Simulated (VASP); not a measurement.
# SrAl2 (P4/nmm) in VASP: single point with LDA

Aim: the single point of SrAl2 with LDA.

Everything below comes from runs of VASP 6.6.1. Logs are shortened: lines on timing, memory, paths and dates and some standing lists are left out, and cuts for length are marked.

### 1 The cell of the first run

The structure is tetragonal, space group P4/nmm (No. 129). Conventional cell: a = 4.394 Å, b = 4.394 Å, c = 7.667 Å, α = 90.00°, β = 90.00°, γ = 90.00°. Within 4.4 Å of Sr (site symmetry 4mm) lie 10 Al at 3.24 to 4.10 Å and 8 Sr at 4.10 to 4.39 Å. Al (site symmetry -4m2) has 8 Al at 2.72 to 3.11 Å and 4 Sr at 3.33 Å within 3.6 Å. Within 3.6 Å of Al (site symmetry 4mm) lie 4 Al at 2.72 Å and 5 Sr at 3.24 to 3.57 Å.

### 2 Single point, LDA

INCAR reads:

```
SYSTEM = SrAl2
PREC = Accurate ; ENCUT = 500
EDIFF = 1E-6 ; ISMEAR = 0
SIGMA = 0.05 ; LREAL = .False.
LASPH = .True. ; NELM = 120
ALGO = Normal ; ISIF = 2
LWAVE = .False. ; LCHARG = .True.
GGA = CA ; LELF = .True.
LVHAR = .True. ; NBANDS = 25
GGA_COMPAT = .False.
```

KPOINTS reads:

```
regular mesh
0
Gamma
  5 5 3
  0 0 0
```

POSCAR reads:

```
SrAl2
1.0
    4.3936414251      0.0000000000      0.0000000000
    0.0000000000      4.3936414251      0.0000000000
    0.0000000000      0.0000000000      7.6673467138
Sr Al
2 4
Direct
    0.5000000000      0.0000000000      0.3259576007
    0.0000000000      0.5000000000      0.6740423993
    0.0000000000      0.0000000000      0.0000000000
    0.5000000000      0.5000000000      0.0000000000
    0.0000000000      0.5000000000      0.2083076342
    0.5000000000      0.0000000000      0.7916923658
```

Potentials or basis: VASP PAW LDA potentials, release 64 (Sr_sv, Al).

Launch:

```console
$ cat potpaw_LDA.64/Sr_sv/POTCAR potpaw_LDA.64/Al/POTCAR > POTCAR
$ mpirun -np 1 vasp_std > vasp.out
```

OUTCAR:

```text
SYSTEM = SrAl2
   PREC = Accurate
   ENCUT = 500
   EDIFF = 1E-6
   ISMEAR = 0
   LREAL = .False.
   LASPH = .True.
   NELM = 120
   ISIF = 2
   GGA = CA

 ion  position               nearest neighbor table
   1  0.500  0.000  0.326-   5 3.24   5 3.24   5 3.24   5 3.24   4 3.33   3 3.33   3 3.33   4 3.33
                             6 3.57   2 4.10   2 4.10   2 4.10   2 4.10   6 4.10
   2  0.000  0.500  0.674-   6 3.24   6 3.24   6 3.24   6 3.24   4 3.33   4 3.33   3 3.33   3 3.33
                             5 3.57   1 4.10   1 4.10   1 4.10   1 4.10   5 4.10
   3  0.000  0.000  0.000-   5 2.72   6 2.72   5 2.72   6 2.72   4 3.11   4 3.11   4 3.11   4 3.11
                             1 3.33   2 3.33   2 3.33   1 3.33
   4  0.500  0.500  0.000-   5 2.72   6 2.72   6 2.72   5 2.72   3 3.11   3 3.11   3 3.11   3 3.11
                             2 3.33   1 3.33   2 3.33   1 3.33
   5  0.000  0.500  0.208-   3 2.72   4 2.72   3 2.72   4 2.72   1 3.24   1 3.24   1 3.24   1 3.24
                             2 3.57   2 4.10
   6  0.500  0.000  0.792-   3 2.72   4 2.72   4 2.72   3 2.72   2 3.24   2 3.24   2 3.24   2 3.24
                             1 3.57   1 4.10

  LATTYP: Found a simple tetragonal cell.
 ALAT       =     4.3936414251
 C/A-ratio  =     1.7451006971

  Lattice vectors:

 A1 = (   4.3936414251,   0.0000000000,   0.0000000000)
 A2 = (   0.0000000000,   4.3936414251,   0.0000000000)
 A3 = (   0.0000000000,   0.0000000000,   7.6673467138)

Analysis of symmetry for initial positions (statically):
=====================================================================
 Subroutine PRICEL returns:
 Original cell was already a primitive cell.

 Routine SETGRP: Setting up the symmetry group for a
 simple tetragonal supercell.

 Subroutine GETGRP returns: Found 16 space group operations
 (whereof  8 operations were pure point group operations)
 out of a pool of 16 trial point group operations.

The static configuration has the point symmetry D_2d.
 The point group associated with its full space group is D_4h.

Analysis of symmetry for dynamics (positions and initial velocities):
=====================================================================
 Subroutine PRICEL returns:
 Original cell was already a primitive cell.

 Routine SETGRP: Setting up the symmetry group for a
 simple tetragonal supercell.

 Subroutine GETGRP returns: Found 16 space group operations
 (whereof  8 operations were pure point group operations)
 out of a pool of 16 trial point group operations.

The dynamic configuration has the point symmetry D_2d.
 The point group associated with its full space group is D_4h.

 Subroutine INISYM returns: Found 16 space group operations
 (whereof  8 operations are pure point group operations),
 and found     1 'primitive' translations

----------------------------------------------------------------------------------------

                                     Primitive cell

  volume of cell :     148.0111

  direct lattice vectors                    reciprocal lattice vectors
     4.393641425  0.000000000  0.000000000     0.227601641  0.000000000  0.000000000
     0.000000000  4.393641425  0.000000000     0.000000000  0.227601641  0.000000000
     0.000000000  0.000000000  7.667346714     0.000000000  0.000000000  0.130423214

  length of vectors
     4.393641425  4.393641425  7.667346714     0.227601641  0.227601641  0.130423214

  position of ions in fractional coordinates (direct lattice)
     0.500000000  0.000000000  0.325957601
     0.000000000  0.500000000  0.674042399
     0.000000000  0.000000000  0.000000000
     0.500000000  0.500000000  0.000000000
     0.000000000  0.500000000  0.208307634
     0.500000000  0.000000000  0.791692366

  ion indices of the primitive-cell ions
   primitive index   ion index
                 1           1
                 2           2
                 3           3
                 4           4
                 5           5
                 6           6

----------------------------------------------------------------------------------------

 KPOINTS: regular mesh

Automatic generation of k-mesh.
 Grid dimensions read from file:
 generate k-points for:    5    5    3

 Generating k-lattice:

  Cartesian coordinates                     Fractional coordinates (reciprocal lattice)
     0.045520328  0.000000000  0.000000000     0.200000000  0.000000000  0.000000000
     0.000000000  0.045520328  0.000000000     0.000000000  0.200000000  0.000000000
     0.000000000  0.000000000  0.043474405     0.000000000  0.000000000  0.333333333

  Length of vectors
     0.045520328  0.045520328  0.043474405

  Shift w.r.t. Gamma in fractional coordinates (k-lattice)
     0.000000000  0.000000000  0.000000000

 Subroutine IBZKPT returns following result:
 ===========================================

 Found     12 irreducible k-points:

 Following reciprocal coordinates:
            Coordinates               Weight
  0.000000  0.000000  0.000000      1.000000
  0.200000  0.000000  0.000000      4.000000
  0.400000  0.000000  0.000000      4.000000
  0.200000  0.200000  0.000000      4.000000
  0.400000  0.200000  0.000000      8.000000
  0.400000  0.400000  0.000000      4.000000
  0.000000  0.000000  0.333333      2.000000
  0.200000  0.000000  0.333333      8.000000
  0.400000  0.000000  0.333333      8.000000
  0.200000  0.200000  0.333333      8.000000
  0.400000  0.200000  0.333333     16.000000
  0.400000  0.400000  0.333333      8.000000
   k-points           NKPTS =     12   k-points in BZ     NKDIM =     12   number of bands    NBANDS=     25
   number of dos      NEDOS =    301   number of ions     NIONS =      6
   total plane-waves  NPLWV =  57344
   dimension x,y,z NGX =    32 NGY =   32 NGZ =   56
   dimension x,y,z NGXF=    64 NGYF=   64 NGZF=  112
   ions per type =               2   4
   NGX,Y,Z   is equivalent  to a cutoff of  12.11, 12.11, 12.14 a.u.
   NGXF,Y,Z  is equivalent  to a cutoff of  24.22, 24.22, 24.28 a.u.
 SYSTEM =  SrAl2
   PREC   = accura    normal or accurate (medium, high low for compatibility)
   ISTART =      0    job   : 0-new  1-cont  2-samecut
   ICHARG =      2    charge: 1-file 2-atom 10-const
   ISPIN  =      1    spin polarized calculation?
   LNONCOLLINEAR =      F non collinear calculations
   LSORBIT =      F    spin-orbit coupling
   LASPH  =      T    aspherical Exc in radial PAW
   ENCUT  =  500.0 eV  36.75 Ry    6.06 a.u.   8.01  8.01 13.98*2*pi/ulx,y,z
   NELM   =    120;   NELMIN=  2; NELMDL= -5     # of ELM steps
   EDIFF  = 0.1E-05   stopping-criterion for ELM
   LREAL  =      F    real-space projection
   EDIFFG = 0.1E-04   stopping-criterion for IOM
   NSW    =      0    number of steps for IOM
   IBRION =     -1    ionic relax: 0-MD 1-quasi-New 2-CG
   NFREE  =      0    steps in history (QN), initial steepest desc. (CG)
   ISIF   =      2    stress and relaxation
   ISYM   =      2    0-nonsym 1-usesym 2-fastsym
   POTIM  = 0.5000    time-step for ionic-motion
   TEBEG  =    0.0;   TEEND  =   0.0 temperature during run
   PSTRESS=    0.0 pullay stress
   NELECT =      32.0000    total number of electrons
   NUPDOWN=      -1.0000    fix difference up-down
   EMIN   =  10.00;   EMAX   =-10.00  energy-range for DOS
   EFERMI =   0.00;   METHOD = LEGACY
   ISMEAR =     0;   SIGMA  =   0.05  broadening in eV -4-tet -1-fermi 0-gaus
   EFERMI_NEDOS =   21; number of points for ismear=-14 and -15
   IALGO  =     38    algorithm
   IMIX   =      4    mixing-type and parameters
     AMIX     =   0.40;   BMIX     =  1.00
     AMIX_MAG =   1.60;   BMIX_MAG =  1.00
  volume/ion in A,a.u.               =      24.67       166.47
  Fermi-wavevector in a.u.,A,eV,Ry     =   0.982562  1.856773 13.135452  0.965428
  Thomas-Fermi vector in A             =   2.113654
   LORBIT       =      0    0 simple, 1 ext, 2 COOP (PROOUT), +10 PAW based schemes
   GGA     = CA    functional components
   LHFCALC =     F    Hartree Fock is set to
   AEXX    =    0.0000 exact exchange contribution
   IVDW    =     0    specifies the selected vdW correction
   LEPSILON=     F    determine dielectric tensor
   LRPA    =     F    only Hartree local field effects (RPA)
 non-spin polarized calculation
 Gauss-broadening in eV      SIGMA  =   0.05
  energy-cutoff  :      500.00
  volume of cell :      148.01
 maximum number of plane-waves:      3776
   NGX = 17   NGY = 17   NGZ = 27

 number of electron      32.0000000 magnetization

 Free energy of the ion-electron system (eV)
  ---------------------------------------------------
  ext. energy  EPLUGINS =         0.00000000
  ---------------------------------------------------
  free energy    TOTEN  =       -22.25028344 eV

  energy without entropy =      -22.24764406  energy(sigma->0) =      -22.24896375

 E-fermi :   4.4353     XC(G=0):  -9.3474

 val. band max:        4.4313374939   @ k =   0.4000   0.4000   0.0000
 cond. band min:       4.4497306327   @ k =   0.0000   0.0000   0.0000
 fundamental gap:      0.0183931388
 Fermi energy:         4.4352986598

 k-point     1 :       0.0000    0.0000    0.0000
  band No.  band energies     occupation
      1     -30.8063      2.00000
      2     -30.7878      2.00000
      3     -13.0923      2.00000
      4     -12.9758      2.00000
      5     -12.9758      2.00000
      6     -12.9544      2.00000
[... 17 lines left out ...]
     24       7.5566      0.00000
     25       8.6760      0.00000

 k-point     2 :       0.2000    0.0000    0.0000
  band No.  band energies     occupation
      1     -30.8032      2.00000
      2     -30.7881      2.00000
      3     -13.0825      2.00000
      4     -13.0355      2.00000
      5     -12.9647      2.00000
      6     -12.9390      2.00000
[... 17 lines left out ...]
     24       8.1141      0.00000
     25       8.4594      0.00000
[... 250 lines left out ...]
     24       8.3323      0.00000
     25       8.9717      0.00000

 k-point    12 :       0.4000    0.4000    0.3333
  band No.  band energies     occupation
      1     -30.7908      2.00000
      2     -30.7890      2.00000
      3     -13.0810      2.00000
      4     -13.0769      2.00000
      5     -13.0201      2.00000
      6     -12.9928      2.00000
[... 17 lines left out ...]
     24       9.5002      0.00000
     25       9.6248      0.00000

------------------------ aborting loop because EDIFF is reached ----------------------------------------

  FORCE on cell =-STRESS in cart. coord.  units (eV):
  Direction    XX          YY          ZZ          XY          YZ          ZX
  --------------------------------------------------------------------------------------
  -------------------------------------------------------------------------------------
  Total        0.0731456      0.0731456      0.1117054      0.0000000      0.0000000      0.0000000
  in kB        0.7917799      0.7917799      1.2091787      0.0000000      0.0000000      0.0000000
  external PRESSURE =       0.9309128 kB  Pullay stress =       0.0000000 kB

 VOLUME and BASIS-vectors are now :
 -----------------------------------------------------------------------------
  energy-cutoff  :      500.00
  volume of cell :      148.01
      direct lattice vectors                 reciprocal lattice vectors
     4.393641425  0.000000000  0.000000000     0.227601641  0.000000000  0.000000000
     0.000000000  4.393641425  0.000000000     0.000000000  0.227601641  0.000000000
     0.000000000  0.000000000  7.667346714     0.000000000  0.000000000  0.130423214

 POSITION                                       TOTAL-FORCE (eV/Angst)
 -----------------------------------------------------------------------------------
      2.19682      0.00000      2.49923         0.000000     -0.000000      0.012074
      0.00000      2.19682      5.16812        -0.000000     -0.000000     -0.012074
      0.00000      0.00000      0.00000         0.000000      0.000000      0.000000
      2.19682      2.19682      0.00000         0.000000      0.000000      0.000000
      0.00000      2.19682      1.59717         0.000000     -0.000000      0.002508
      2.19682      0.00000      6.07018         0.000000      0.000000     -0.002508
 -----------------------------------------------------------------------------------
    total drift:                                0.000000      0.000000      0.000000

  FREE ENERGIE OF THE ION-ELECTRON SYSTEM (eV)
  ---------------------------------------------------
  free  energy   TOTEN  =       -22.2502834409 eV

  energy  without entropy=      -22.2476440636  energy(sigma->0) =      -22.24896375
```

Wall time 35 s (1 thread of Intel Xeon (Emerald Rapids), shared host); peak memory 0.2 GiB.

Results:

| Quantity | Value |
| --- | --- |
| Free energy | -22.2503 eV |
| Pressure | 0.1 GPa |
| Largest force | 0.012 eV/Å |
| Band gap on the k mesh | zero (bands 16 and 17 overlap by 0.32 eV) |

Forces in eV/Å, atoms in the order of the input:
```
Sr   0.000  0.000  0.012
Sr   0.000  0.000 -0.012
Al   0.000  0.000  0.000
Al   0.000  0.000  0.000
Al   0.000  0.000  0.003
Al   0.000  0.000 -0.003
```

Levels at points of the mesh, in eV from the Fermi level:
| k point | band 13 | band 14 | band 15 | band 16 | band 17 | band 18 | band 19 | band 20 |
| --- | --- | --- | --- | --- | --- | --- | --- | --- |
| (0.00, 0.00, 0.00) | -1.95 | -1.85 | 0.01 | 0.32 | 0.45 | 1.05 | 1.05 | 2.06 |
